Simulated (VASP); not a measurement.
# Al2Ni3 (R-3m) in VASP: single point with PBE

Aim: the single point of Al2Ni3 with PBE.

Everything below comes from runs of VASP 6.6.1. Logs are shortened: lines on timing, memory, paths and dates and some standing lists are left out, and cuts for length are marked.

**1. The cell of the first run**

The structure is trigonal, space group R-3m (No. 166). Conventional cell: a = 4.984 Å, b = 4.984 Å, c = 8.844 Å, α = 90.00°, β = 90.00°, γ = 120.00°. Within 2.7 Å of Al (site symmetry -3m) lie 6 Ni at 2.06 Å. Within 3.3 Å of Al (site symmetry -3m) lie 12 Ni at 2.49 to 3.28 Å and 6 Al at 3.23 Å. Within 2.7 Å of Ni (site symmetry 2/m) lie 4 Al at 2.06 to 2.49 Å and 4 Ni at 2.49 Å.

The cell was built from a structure type or drawn by symmetry, and may not be a known phase.

**2. Single point, PBE, collinear spin, ferromagnetic start**

INCAR

```
SYSTEM = Al2Ni3
ALGO = Normal ; EDIFF = 1E-7
ENCUT = 520 ; GGA = PE
ISIF = 2 ; ISMEAR = 0
ISPIN = 2 ; LASPH = .True.
LCHARG = .True. ; LELF = .True.
LMAXMIX = 4 ; LORBIT = 11
LREAL = .False. ; LVHAR = .True.
LWAVE = .False. ; MAGMOM = 0 0 2 2 2
NBANDS = 30 ; NELM = 150
PREC = Accurate ; SIGMA = 0.1
```

KPOINTS

```
k-points
0
Gamma
  6 6 6
  0 0 0
```

POSCAR

```
Al2Ni3
1.0
    2.4921233100      1.4388280700      2.9479573100
   -2.4921233100      1.4388280700      2.9479573100
    0.0000000000     -2.8776561300      2.9479573100
Al Ni
2 3
Direct
    0.0000000000      0.0000000000      0.0000000000
    0.5000000000      0.5000000000      0.5000000000
    0.0000000000      0.0000000000      0.5000000000
    0.5000000000      0.0000000000      0.0000000000
    0.0000000000      0.5000000000      0.0000000000
```

Potentials or basis: VASP PAW PBE potentials, release 64 (Al, Ni).

Run with:

```bash
$ cat potpaw_PBE.64/Al/POTCAR potpaw_PBE.64/Ni/POTCAR > POTCAR
$ mpirun -np 1 vasp_std > vasp.out
```

OUTCAR:

```text
SYSTEM = Al2Ni3
   EDIFF = 1E-7
   ENCUT = 520
   GGA = PE
   ISIF = 2
   ISMEAR = 0
   ISPIN = 2
   LASPH = .True.
   LORBIT = 11
   LREAL = .False.
   NELM = 150
   PREC = Accurate

 ion  position               nearest neighbor table
   1  0.000  0.000  0.000-   3 2.06   3 2.06   5 2.06   4 2.06   5 2.06   4 2.06   2 3.23   2 3.23
                             2 3.23   2 3.23   2 3.23   2 3.23
   2  0.500  0.500  0.500-   3 2.49   3 2.49   4 2.49   4 2.49   5 2.49   5 2.49   1 3.23   1 3.23
                             1 3.23   1 3.23   1 3.23   1 3.23
   3  0.000  0.000  0.500-   1 2.06   1 2.06   2 2.49   2 2.49   4 2.49   5 2.49   5 2.49   4 2.49

   4  0.500  0.000  0.000-   1 2.06   1 2.06   5 2.49   5 2.49   2 2.49   3 2.49   3 2.49   2 2.49

   5  0.000  0.500  0.000-   1 2.06   1 2.06   4 2.49   4 2.49   3 2.49   3 2.49   2 2.49   2 2.49

  LATTYP: Found a trigonal (rhomboedric) cell.
 ALAT       =     4.1196307000
 COS(alpha) =     0.2680987653

  Lattice vectors:

 A1 = (   2.4921233100,   1.4388280700,   2.9479573100)
 A2 = (  -2.4921233100,   1.4388280700,   2.9479573100)
 A3 = (   0.0000000000,  -2.8776561300,   2.9479573100)

Analysis of symmetry for initial positions (statically):
=====================================================================
 Subroutine PRICEL returns:
 Original cell was already a primitive cell.

 Routine SETGRP: Setting up the symmetry group for a
 trigonal (rhombohedral) supercell.

 Subroutine GETGRP returns: Found 12 space group operations
 (whereof 12 operations were pure point group operations)
 out of a pool of 12 trial point group operations.

The static configuration has the point symmetry D_3d.

Analysis of symmetry for dynamics (positions and initial velocities):
=====================================================================
 Subroutine PRICEL returns:
 Original cell was already a primitive cell.

 Routine SETGRP: Setting up the symmetry group for a
 trigonal (rhombohedral) supercell.

 Subroutine GETGRP returns: Found 12 space group operations
 (whereof 12 operations were pure point group operations)
 out of a pool of 12 trial point group operations.

The dynamic configuration has the point symmetry D_3d.

Analysis of structural, dynamic, and magnetic symmetry:
=====================================================================
 Subroutine PRICEL returns:
 Original cell was already a primitive cell.

 Routine SETGRP: Setting up the symmetry group for a
 trigonal (rhombohedral) supercell.

[... 143 lines left out ...]
  energy-cutoff  :      520.00
  volume of cell :       63.42
 maximum number of plane-waves:      1723
 NGX is ok and might be reduce to    32
   NGX = 15   NGY = 15   NGZ = 15

 number of electron      36.0000052 magnetization      -0.0059479

 number of electron      36.0000052 magnetization       0.0000198

 Free energy of the ion-electron system (eV)
  ---------------------------------------------------
  ext. energy  EPLUGINS =         0.00000000
  ---------------------------------------------------
  free energy    TOTEN  =       -22.11373933 eV

  energy without entropy =      -22.10160975  energy(sigma->0) =      -22.10767454

 E-fermi :   8.4574     XC(G=0): -11.6832

 val. band max:        8.4427978634   @ k =   0.5000   0.1667   0.0000
 cond. band min:       8.4981269792   @ k =   0.5000   0.3333   0.3333
 fundamental gap:      0.0553291158
 Fermi energy:         8.4573522066

 spin component 1

 k-point     1 :       0.0000    0.0000    0.0000
  band No.  band energies     occupation
      1      -1.5219      1.00000
      2       3.1030      1.00000
      3       4.7985      1.00000
      4       4.9361      1.00000
      5       4.9361      1.00000
      6       5.7209      1.00000
[... 781 lines left out ...]
     29      20.2398      0.00000
     30      20.9633      0.00000

 [... further k-points ...]

 spin component 2

 k-point     1 :       0.0000    0.0000    0.0000
  band No.  band energies     occupation
      1      -1.5219      1.00000
      2       3.1030      1.00000
      3       4.7985      1.00000
      4       4.9361      1.00000
      5       4.9361      1.00000
      6       5.7209      1.00000
[... 781 lines left out ...]
     29      20.2398      0.00000
     30      20.9633      0.00000

 [... further k-points ...]

------------------------ aborting loop because EDIFF is reached ----------------------------------------

  FORCE on cell =-STRESS in cart. coord.  units (eV):
  Direction    XX          YY          ZZ          XY          YZ          ZX
  --------------------------------------------------------------------------------------
  -------------------------------------------------------------------------------------
  Total        8.1562690      8.1562691     16.9314657      0.0000000      0.0000000      0.0000000
  in kB      206.0398645    206.0398653    427.7147915      0.0000000      0.0000005      0.0000000
  external PRESSURE =     279.9315071 kB  Pullay stress =       0.0000000 kB

 VOLUME and BASIS-vectors are now :
 -----------------------------------------------------------------------------
  energy-cutoff  :      520.00
  volume of cell :       63.42
      direct lattice vectors                 reciprocal lattice vectors
     2.492123310  1.438828070  2.947957310     0.200632127  0.115835012  0.113072646
    -2.492123310  1.438828070  2.947957310    -0.200632127  0.115835012  0.113072646
     0.000000000 -2.877656130  2.947957310     0.000000000 -0.231670024  0.113072646

 POSITION                                       TOTAL-FORCE (eV/Angst)
 -----------------------------------------------------------------------------------
      0.00000      0.00000      0.00000         0.000000     -0.000000     -0.000000
      0.00000      0.00000      4.42194        -0.000000     -0.000000     -0.000000
      0.00000     -1.43883      1.47398        -0.000000     -0.000000      0.000000
      1.24606      0.71941      1.47398         0.000000     -0.000000      0.000000
     -1.24606      0.71941      1.47398         0.000000      0.000000     -0.000000
 -----------------------------------------------------------------------------------
    total drift:                               -0.000000      0.000000     -0.000000

  FREE ENERGIE OF THE ION-ELECTRON SYSTEM (eV)
  ---------------------------------------------------
  free  energy   TOTEN  =       -22.1137393255 eV

  energy  without entropy=      -22.1016097519  energy(sigma->0) =      -22.10767454

 total charge

# of ion       s       p       d       tot
------------------------------------------
    1        0.544   0.559   0.000   1.103
    2        0.414   0.326   0.000   0.740
    3        0.554   0.550   8.528   9.632
    4        0.554   0.550   8.528   9.632
    5        0.554   0.550   8.528   9.632
--------------------------------------------------
tot          2.620   2.535  25.583  30.738

 magnetization (x)

# of ion       s       p       d       tot
------------------------------------------
    1        0.000  -0.000   0.000  -0.000
    2        0.000  -0.000   0.000  -0.000
    3        0.000  -0.000   0.000   0.000
    4        0.000  -0.000   0.000   0.000
    5        0.000  -0.000   0.000   0.000
--------------------------------------------------
tot          0.000  -0.000   0.000   0.000
```

Wall time 2.8 min (1 thread of Intel Xeon 8259CL, shared host); peak memory 0.25 GiB.

What came out:

```
Free energy                                           : -22.1137 eV
Pressure                                              : 28.0 GPa
Band gap on the k mesh                                : zero (filled and empty bands overlap)
Net moment                                            : 0.00 μB per cell
Valence electrons inside the program's atomic spheres : Al 1.10, 0.74; Ni 9.63
```

Caveat: the cell stands under pressure.
